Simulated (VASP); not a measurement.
Crystal: CaO.

```xyz
2
Lattice="0.0000 2.3976 2.3976 2.3976 0.0000 2.3976 2.3976 2.3976 0.0000" Properties=species:S:1:pos:R:3 pbc="T T T"
Ca    0.0000    0.0000    0.0000
O     2.3976    2.3976    2.3976
```

Program: VASP 6.6.1. Alike in all runs: potentials or basis VASP PAW PBE potentials, release 64 (Ca_sv, O); no spin polarisation; cell as given; cutoff (eV) 520.

Q: Order these runs on this cell by their band gap on the k mesh, lowest first.
A. level PBE; k mesh 10 × 10 × 10; smearing fermi-dirac 0.02 eV
B. level r2SCAN; k mesh 8 × 8 × 8; smearing gaussian 0.01 eV
C. level HSE06; k mesh 6 × 6 × 6; smearing gaussian 0.01 eV; grid for exact exchange (PRECFOCK) Normal; share of exact exchange 0.25; screening parameter 0.2079 1/Å

A: A (3.63 eV), B (4.19 eV), C (5.29 eV).

A k mesh can miss the band edges.

Run times: 3 timed runs behind this (inputs of 2 atoms) needed 12 s to 27 min of wall time each, on one MPI rank of Intel Xeon 6975P-C (Granite Rapids). The hosts were shared with other jobs.
